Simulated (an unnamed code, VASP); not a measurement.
CoO: VASP beside the unnamed code

```xyz
2
Lattice="0.0000 2.0058 2.4070 2.0058 0.0000 2.4070 2.0058 2.0058 0.0000" Properties=species:S:1:pos:R:3 pbc="T T T"
Co    0.0000    0.0000    0.0000
O     2.0058    2.0058    2.4070
```

Alike in both runs: task single point; functional PBE; k mesh 22 × 22 × 22; occupations gaussian, width 0.15 eV; collinear spin.

|  | VASP | unnamed code |
| --- | --- | --- |
| version | VASP 6.6.1 | unnamed code |
| potentials or method | VASP PAW PBE potentials, release 64 (Co, O) | scalar-relativistic, plane waves, PAW |
| plane-wave cutoff (eV) | 520 | 420 |
| valence electrons in the cell | 15 | 23 |

```csv
,VASP,unnamed code,unnamed code less VASP
gap on the k mesh at the Fermi level (eV),none,none,-
pressure (GPa),3.4,3.8,+0.39
"traceless stress, the component that is largest in VASP (GPa)",-5.09,-4.99,+0.099
net moment per atom (μB),1.31,1.32,+0.007
size of the moment on the site where the two differ most (μB),2.32,2.21,-0.113
```

Site moments also hang on the region over which each program counts them. A gap of «none» marks a metal or a gap that the smearing closes. VASP's potentials hold 15 valence electrons a cell and the unnamed code's 23, so a difference there can come from the potentials and not from the codes.

How long it took:

- unnamed code: 154 s of wall time on 1 thread of an Intel Xeon at 2.5 GHz (Skylake/Cascade Lake), started by `dft run input.yaml --threads 1 --pin off --max-ram 2560MiB --backend cpu --events-out ev --progress --plain --runs-dir out`.

Each run was timed once on a host shared with other jobs, which can slow it. A run may also have computed things that aren't shown. The unnamed code was a development build. These times show the scale of the cost.
